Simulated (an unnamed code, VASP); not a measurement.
**Ti: VASP beside the unnamed code**

```
CELL_PARAMETERS angstrom
-1.64100 1.64100 1.64100
1.64100 -1.64100 1.64100
1.64100 1.64100 -1.64100
ATOMIC_POSITIONS crystal
Ti 0.00000 0.00000 0.00000
```

Alike in both runs: task relaxation of cell and atoms; functional RPBE; dispersion D3(BJ); k mesh 11 × 11 × 11; occupations fermi-dirac, width 0.05 eV; no spin polarisation.

|  | VASP | unnamed code |
| --- | --- | --- |
| version | VASP 6.6.1 | unnamed code |
| potentials or method | VASP PAW PBE potentials, release 64 (Ti_sv) | unnamed-code PAW |
| plane-wave cutoff (eV) | 600 | 420 |
| valence electrons in the cell | 12 | 12 |

The unnamed code gave:

- gap on the k mesh at the Fermi level, each at its own relaxed structure (eV): none
- relaxed volume (Å³/atom): 12.42
- relaxed cell length with the largest relative difference (Å): 2.527

Problem. Which values does VASP return?

Solution. gap on the k mesh at the Fermi level, each at its own relaxed structure (eV): none; relaxed volume (Å³/atom): 12.36; relaxed cell length with the largest relative difference (Å): 2.523.

VASP's potentials were made for PBE, not for RPBE. A gap of «none» marks a metal or a gap that the smearing closes.

Noted on VASP's run: the volume moved by over 15 %. Noted on the unnamed code's run: the volume moved by over 15 %; the plane-wave basis is chosen anew once the cell has moved, so the energies of steps on either side of that aren't comparable.

Time and hardware:

- unnamed code: 3.6 s of wall time on 2 threads of an Intel Xeon at 2.7 GHz, started by `dft run input.yaml --threads 2 --pin off --max-ram 5632MiB --backend cpu --events-out ev --progress --plain --runs-dir out`.

Each run was timed once on a host shared with other jobs, which can slow it. The unnamed code's time covers its whole relaxation, of 9 steps. The unnamed code was a development build.
